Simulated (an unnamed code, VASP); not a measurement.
# One calculation of WSeS, two programs

```
W S Se
1.0
     3.21425    0.00000    0.00000
    -1.60712    2.78362    0.00000
     0.00000    0.00000   31.03517
W S Se
1 1 1
Direct
  0.33333 0.66667 0.29181
  0.66667 0.33333 0.34133
  0.66667 0.33333 0.23683
```

Change from the starting cell: hydrostatic strain -1.0%.

Alike in both runs: task single point; functional r2SCAN; k mesh 12 × 12 × 1; no spin polarisation.

```csv
,VASP,unnamed code
version,VASP 6.6.1,unnamed code
potentials or method,"VASP PAW PBE potentials, release 64 (W_sv, S, Se)","plane waves, PAW"
plane-wave cutoff (eV),520,500
occupations,"gaussian, width 0.01 eV",fixed
valence electrons in the cell,26,36
```

```csv
,VASP,unnamed code,unnamed code less VASP
gap on the k mesh at the Fermi level (eV),1.94,1.94,-0.001
rms of the force components (eV/Å),0.020,0.001,-0.0196
```

VASP's potentials were made for PBE, not for r2SCAN. Atom by atom the forces differ by 0.021 eV/Å (rms over components). VASP's potentials hold 26 valence electrons a cell and the unnamed code's 36, so a difference there can come from the potentials and not from the codes.

Spin-orbit coupling is off throughout.

Cost of the runs:

|  | VASP | unnamed code |
| --- | --- | --- |
| wall time | not given | 21 s |
| run on | 1 core | 4 threads |
| processor | Intel Xeon 8259CL | Intel Xeon at 2.5 GHz (Skylake/Cascade Lake) |
| launch command | `mpirun -np 1 vasp_std > vasp.out` | `dft run input.yaml --threads 4 --pin off --max-ram 5529MiB --backend cpu --events-out ev --progress --plain --runs-dir out` |

Each run was timed once on a host shared with other jobs, which can slow it. A time includes anything else that the run computed. The unnamed code was a development build.
